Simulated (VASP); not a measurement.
Crystal: KCdCO3F.

```xyz
7
Lattice="5.1324 0.0000 0.0000 -2.5662 4.4448 0.0000 0.0000 0.0000 4.4324" Properties=species:S:1:pos:R:3 pbc="T T T"
K     0.0000    0.0000    0.0000
Cd    2.5662    1.4816    2.2162
C     0.0000    2.9632    2.2162
O     0.0000    1.7112    2.2162
O    -1.0842    3.5892    2.2162
O     1.0842    3.5892    2.2162
F     2.5662    1.4816    0.0000
```

| Item | Value |
| --- | --- |
| Program | VASP 6.6.1 |
| Task | relaxation of cell and atoms |
| Functional | LDA |
| Potentials or basis | VASP PAW LDA potentials, release 64 (K_sv, Cd, C, O, F) |
| Cutoff | 600 eV |
| k mesh | 6 × 6 × 4 |
| Occupations | gaussian, width 0.1 eV |
| Spin | no spin polarisation |

At the start: pressure -0.5 GPa; volume 14.44 Å³/atom.

Task: How do energy, volume and symmetry change on relaxing?

Result: Over 10 steps the energy falls by 46.5 meV/atom and the volume is 13.29 Å³/atom (-8.0 %); space group P-6m2 (No. 187, to 0.1 Å) before and after.

Step by step:
```
step  energy change (eV)  largest force (eV/Å)  pressure (GPa)  volume (Å³)
   1              0.0000                2.9015           -0.50       101.11
   2              0.8820                5.4209          -14.82       100.43
   3             -0.1586                0.1041           -5.67       100.94
   4             -0.3058                0.1214           -1.87        94.60
   5             -0.3166                0.1391           -0.34        92.65
   6             -0.3166                0.1407           -0.20        92.49
   7             -0.3150                0.6520            1.29        92.40
   8             -0.3195                0.2062            0.45        92.45
   9             -0.3245                0.1022           -0.02        92.75
  10             -0.3257                0.0099           -0.42        93.02
```

Final structure:
```cif
data_structure
_symmetry_space_group_name_H-M 'P 1'
_symmetry_Int_Tables_number 1
_cell_length_a 4.9697
_cell_length_b 4.9697
_cell_length_c 4.3488
_cell_angle_alpha 90.000
_cell_angle_beta 90.000
_cell_angle_gamma 120.000
_cell_volume 93.02
loop_
_atom_site_label
_atom_site_type_symbol
_atom_site_fract_x
_atom_site_fract_y
_atom_site_fract_z
_atom_site_occupancy
K1 K 0.00000 0.00000 0.00000 1
Cd1 Cd 0.66667 0.33333 0.50000 1
C1 C 0.33333 0.66667 0.50000 1
O1 O 0.18423 0.36846 0.50000 1
O2 O 0.18423 0.81577 0.50000 1
O3 O 0.63154 0.81577 0.50000 1
F1 F 0.66667 0.33333 0.00000 1
```

Time and hardware: the LDA cell relaxation behind this (7 atoms in its input) took 4.6 min (wall time) on one MPI rank of Intel Xeon 6975P-C (Granite Rapids). The command was `mpirun -np 1 vasp_std > vasp.out`. The host was shared with other jobs.
